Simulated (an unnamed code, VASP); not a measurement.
Two plane-wave programs on Hf7C8

File INCAR:

```
ALGO = Normal ; EDIFF = 1E-7
EDIFFG = -0.04 ; ENCUT = 600
GGA = PE ; IBRION = 2
ISIF = 3 ; ISMEAR = 0
ISYM = 0 ; LASPH = T
LCHARG = F ; LREAL = Auto
LWAVE = F ; NELM = 60
NSW = 70 ; PREC = Accurate
SIGMA = 0.1
```

Contents of KPOINTS:

```
k-points
0
Gamma
  3 3 3
```

POSCAR

```
Hf7C8
1.0
    0.0000000000      4.6514934443     -4.6514934443
    4.6514934443      4.6514934443      0.0000000000
    4.6514934443      0.0000000000     -4.6514934443
Hf C
7 8
Direct
    0.2536199327      0.7460353521      0.2504996447
    0.2481366542      0.2475263523      0.2504319006
    0.7465398392      0.2482330698      0.2548879776
    0.2470562052      0.7477676610      0.7511305668
    0.2477615086      0.2522240478      0.7481430272
    0.7622920340      0.7470703315      0.7499331390
    0.7514325512      0.2512030449      0.7478584494
    0.5082219539      0.4987170100      0.9996612635
    0.5028289632      0.0041768771      0.9959161508
    0.0006174860      0.4965931425      0.9975676202
    0.9958592827      0.0025466813      0.9969394349
    0.5031591796      0.5000766304      0.5056306268
    0.5001055057      0.9989207250      0.5026618474
    0.9985092378      0.5009134053      0.4945349814
    0.0030295594      0.9937581842      0.5004425784
```

Input for the unnamed code:

```yaml
crystal:
  lattice:
    - [0.0, 4.6514934443, -4.6514934443]
    - [4.6514934443, 4.6514934443, 0.0]
    - [4.6514934443, 0.0, -4.6514934443]
  atoms:
    - { symbol: Hf, position: [0.2536199327, 0.7460353521, 0.2504996447] }
    - { symbol: Hf, position: [0.2481366542, 0.2475263523, 0.2504319006] }
    - { symbol: Hf, position: [0.7465398392, 0.2482330698, 0.2548879776] }
    - { symbol: Hf, position: [0.2470562052, 0.747767661, 0.7511305668] }
    - { symbol: Hf, position: [0.2477615086, 0.2522240478, 0.7481430272] }
    - { symbol: Hf, position: [0.762292034, 0.7470703315, 0.749933139] }
    - { symbol: Hf, position: [0.7514325512, 0.2512030449, 0.7478584494] }
    - { symbol: C, position: [0.5082219539, 0.49871701, 0.9996612635] }
    - { symbol: C, position: [0.5028289632, 0.0041768771, 0.9959161508] }
    - { symbol: C, position: [0.000617486, 0.4965931425, 0.9975676202] }
    - { symbol: C, position: [0.9958592827, 0.0025466813, 0.9969394349] }
    - { symbol: C, position: [0.5031591796, 0.5000766304, 0.5056306268] }
    - { symbol: C, position: [0.5001055057, 0.998920725, 0.5026618474] }
    - { symbol: C, position: [0.9985092378, 0.5009134053, 0.4945349814] }
    - { symbol: C, position: [0.0030295594, 0.9937581842, 0.5004425784] }
  symmetry: { detect: false }
basis:
  ecutwfc: 420
kpoints:
  mp_grid: { grid: [3, 3, 3], shift: [0.0, 0.0, 0.0] }
hamiltonian:
  xc: pbe
scf:
  occupations: { method: gaussian, width: 0.1 }
  lower_state_search: "off"
output:
  forces: true
  stress: true
  eigenvalues: true
relax:
  adjacent_minimum: "off"
  f_tol: 0.04
  max_steps: 50
  cell: { stress_tol: 0.3 }
```

Alike in both runs: task relaxation of cell and atoms; functional PBE; k mesh 3 × 3 × 3; occupations gaussian, width 0.1 eV; no spin polarisation.

|  | VASP | unnamed code |
| --- | --- | --- |
| version | VASP 6.6.1 | unnamed code |
| potentials or method | VASP PAW PBE potentials, release 64 (Hf_pv, C) | scalar-relativistic, plane waves, PAW |
| plane-wave cutoff (eV) | 600 | 420 |
| valence electrons in the cell | 102 | 214 |

The unnamed code gave:

- gap on the k mesh at the Fermi level, each at its own relaxed structure (eV): none
- relaxed volume (Å³/atom): 13.30
- relaxed length of the cell vector where the two differ most in proportion (Å): 6.559

Question: Estimate VASP's values.

Answer: gap on the k mesh at the Fermi level, each at its own relaxed structure (eV): none; relaxed volume (Å³/atom): 13.28; relaxed length of the cell vector where the two differ most in proportion (Å): 6.556.

A gap of «none» marks a metal or a gap that the smearing closes. VASP's potentials hold 102 valence electrons a cell and the unnamed code's 214, so a difference there can come from the potentials and not from the codes.

The k mesh is coarse, so the values compare programs but aren't converged. Neither program's run includes spin-orbit coupling.

Run times:

- unnamed code: 83 s of wall time on 4 threads of an Arm Neoverse V2, started by `dft run input.yaml --threads 4 --pin off --max-ram 9216MiB --backend cpu --events-out ev --progress --plain --runs-dir out`.

Each time is that of a single run on a shared host, so it is rough. The unnamed code's time covers its whole relaxation, of 5 steps. The unnamed code was a development build.
